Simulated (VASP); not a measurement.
**Mg33S31 (a cell with a defect): single point with PBEsol**

System: Mg33S31 (a cell with a defect).

```
S Mg
1.0
    10.36396    0.00000    0.00000
     0.00000   10.36396    0.00000
     0.00000    0.00000   10.36396
S Mg
31 33
Direct
  0.24964 0.99945 0.00025
  0.25002 0.99966 0.50009
  0.24962 0.49936 0.99839
  0.74971 0.99961 0.00032
  0.74980 0.99982 0.50041
  0.74940 0.49968 0.00055
  0.75134 0.49991 0.50032
  0.99784 0.24796 0.99554
  0.98786 0.23787 0.49556
  0.00124 0.74804 0.00033
  0.00905 0.74072 0.50039
  0.49815 0.25124 0.00038
  0.49031 0.25946 0.50045
  0.50117 0.75129 0.00528
  0.51154 0.76167 0.50514
  0.99797 0.99476 0.24876
  0.00130 0.99953 0.74862
  0.98754 0.49470 0.23829
  0.00847 0.49963 0.74151
  0.49810 0.99961 0.25199
  0.50137 0.00451 0.75200
  0.48987 0.49962 0.26006
  0.51162 0.50445 0.76245
  0.24477 0.23736 0.23814
  0.24957 0.25831 0.74111
  0.24953 0.73984 0.25955
  0.25454 0.76150 0.76225
  0.74476 0.24802 0.24893
  0.74967 0.25126 0.74870
  0.74967 0.74805 0.25201
  0.75437 0.75122 0.75200
  0.25393 0.49975 0.49579
  0.99974 0.99801 0.99842
  0.99769 0.99239 0.49836
  0.99712 0.49798 0.99258
  0.98748 0.48440 0.48531
  0.49999 0.00161 0.00236
  0.50249 0.00726 0.50237
  0.50169 0.50170 0.00805
  0.51662 0.51567 0.51702
  0.24807 0.24699 0.99259
  0.23351 0.23503 0.48524
  0.25132 0.75189 0.00761
  0.26444 0.76411 0.51667
  0.74836 0.24947 0.99901
  0.74255 0.24782 0.49877
  0.75125 0.74989 0.00195
  0.75712 0.75236 0.50223
  0.24797 0.99159 0.24805
  0.25190 0.00696 0.75271
  0.23310 0.48329 0.23294
  0.26496 0.51512 0.76198
  0.74830 0.99818 0.25038
  0.75166 0.00134 0.75050
  0.74190 0.49799 0.24807
  0.75708 0.50124 0.75308
  0.99509 0.24476 0.24544
  0.00017 0.24985 0.74539
  0.99971 0.74431 0.25035
  0.00460 0.74923 0.74988
  0.49467 0.24990 0.25081
  0.49959 0.25471 0.75028
  0.49928 0.74954 0.25546
  0.50466 0.75464 0.75516
```

* Program: VASP 6.6.1
* Task: single point
* Functional: PBEsol
* Potentials or basis: VASP PAW PBE potentials, release 64 (S, Mg)
* Cutoff: 520 eV
* k mesh: 1 × 1 × 1, shifted
* Occupations: fermi-dirac, width 0.05 eV
* Spin: no spin polarisation

```
Pressure               : 1.0 GPa
Largest force          : 0.034 eV/Å
Band gap on the k mesh : 0.42 eV
```

Forces in eV/Å, atoms in the order of the input:
```
S    0.004 -0.008  0.004
S    0.000 -0.008  0.005
S    0.004  0.010  0.002
S    0.003  0.000  0.006
S    0.007  0.011  0.003
S   -0.003 -0.001  0.004
S   -0.009 -0.003 -0.002
S    0.013  0.001 -0.021
S    0.017  0.020  0.013
S    0.007 -0.006 -0.006
S   -0.023  0.014 -0.006
S   -0.003  0.015  0.005
S    0.013 -0.014  0.003
S    0.002  0.008  0.017
S   -0.013 -0.004 -0.010
S    0.008 -0.022 -0.006
S    0.018  0.002 -0.009
S    0.010  0.017  0.016
S   -0.012 -0.002  0.009
S   -0.003  0.003  0.015
S    0.008  0.020  0.007
S    0.002  0.003 -0.001
S   -0.015 -0.010 -0.007
S    0.022  0.005  0.018
S    0.011 -0.007  0.013
S   -0.001  0.004 -0.005
S   -0.016 -0.020 -0.015
S   -0.014  0.004 -0.001
S    0.007  0.007 -0.001
S   -0.006 -0.005  0.006
S    0.025  0.001  0.001
Mg   0.002 -0.010 -0.024
Mg  -0.012 -0.009  0.001
Mg  -0.013 -0.026  0.010
Mg  -0.008  0.000 -0.017
Mg   0.003 -0.002 -0.001
Mg   0.000 -0.003 -0.003
Mg  -0.005  0.024 -0.012
Mg   0.009 -0.013  0.013
Mg   0.031  0.003  0.002
Mg  -0.002 -0.006 -0.021
Mg   0.005 -0.005 -0.010
Mg   0.000 -0.002  0.023
Mg   0.017  0.025 -0.005
Mg  -0.023 -0.001 -0.017
Mg  -0.030 -0.015 -0.002
Mg   0.007  0.002  0.013
Mg   0.028  0.003 -0.009
Mg   0.001 -0.010 -0.013
Mg  -0.017  0.021  0.000
Mg  -0.005  0.001 -0.015
Mg  -0.009 -0.004  0.014
Mg  -0.018 -0.015 -0.010
Mg  -0.002  0.008  0.005
Mg  -0.011 -0.001 -0.002
Mg   0.028  0.002 -0.002
Mg  -0.022 -0.011 -0.008
Mg  -0.001  0.011  0.004
Mg   0.016  0.009  0.020
Mg  -0.003 -0.006 -0.001
Mg  -0.007  0.010  0.008
Mg  -0.018 -0.004 -0.015
Mg  -0.009 -0.017  0.000
Mg   0.004  0.008  0.015
```

Stress tensor (GPa, compression positive):
```
1.03 0.90 0.91
0.90 1.03 0.90
0.91 0.90 1.03
```

Levels at points of the mesh, in eV from the valence-band top:
| k point | band 124 | band 125 | band 126 | band 127 | band 128 | band 129 |
| --- | --- | --- | --- | --- | --- | --- |
| (0.25, 0.25, 0.25) | -2.66 | -2.02 | -0.19 | 0.69 | 0.69 | 0.90 |

Wall time 41 min on 1 thread of Oxide Virtual Turin-like Processor, on a shared host, peak memory 1.2 GiB.

Caveat: the PAW data sets were made with another functional, which shifts forces and pressure a little.
